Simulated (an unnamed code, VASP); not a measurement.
KZr in VASP and in the unnamed code

```
K Zr
1.0
     5.01750    0.00000    0.00000
     0.00000    3.20595    0.00000
     0.00000    0.00000    9.73671
K Zr
2 2
Direct
  0.75000 0.00000 0.68518
  0.25000 0.00000 0.31482
  0.75000 0.50000 0.05678
  0.25000 0.50000 0.94322
```

Alike in both runs: functional PBE; k mesh 4 × 6 × 4; occupations gaussian, width 0.1 eV; no spin polarisation.

The unnamed code relaxed the structure, and its values are those at the end. VASP's run is a single point on that final structure, the one shown.

|  | VASP | unnamed code |
| --- | --- | --- |
| version | VASP 6.6.1 | unnamed code |
| potentials or method | VASP PAW PBE potentials, release 64 (K_sv, Zr_sv) | scalar-relativistic, plane waves, PAW |
| plane-wave cutoff (eV) | 520 | 420 |
| valence electrons in the cell | 42 | 42 |

```tsv
	VASP	unnamed code	unnamed code less VASP
gap on the k mesh at the Fermi level (eV)	none	none	-
pressure (GPa)	0.1	0.1	-0.01
rms of the force components (eV/Å)	0.005	0.002	-0.0027
```

A gap of «none» marks a metal or a gap that the smearing closes.

Time and hardware:

|  | VASP | unnamed code |
| --- | --- | --- |
| wall time | not given | 151 s |
| run on | 4 cores (one MPI rank each) | 1 thread |
| processor | Intel Xeon Platinum 8259CL (Skylake/Cascade Lake) | Intel Xeon Platinum 8375C (Ice Lake) |
| launch command | `mpirun -np 4 vasp_std > vasp.out` | `dft run input.yaml --threads 1 --pin off --max-ram 2560MiB --backend cpu --events-out ev --progress --plain --runs-dir out` |

Each run was timed once on a shared host, so it is rough. The unnamed code's time covers its whole relaxation, of 25 steps. The unnamed code was a development build.
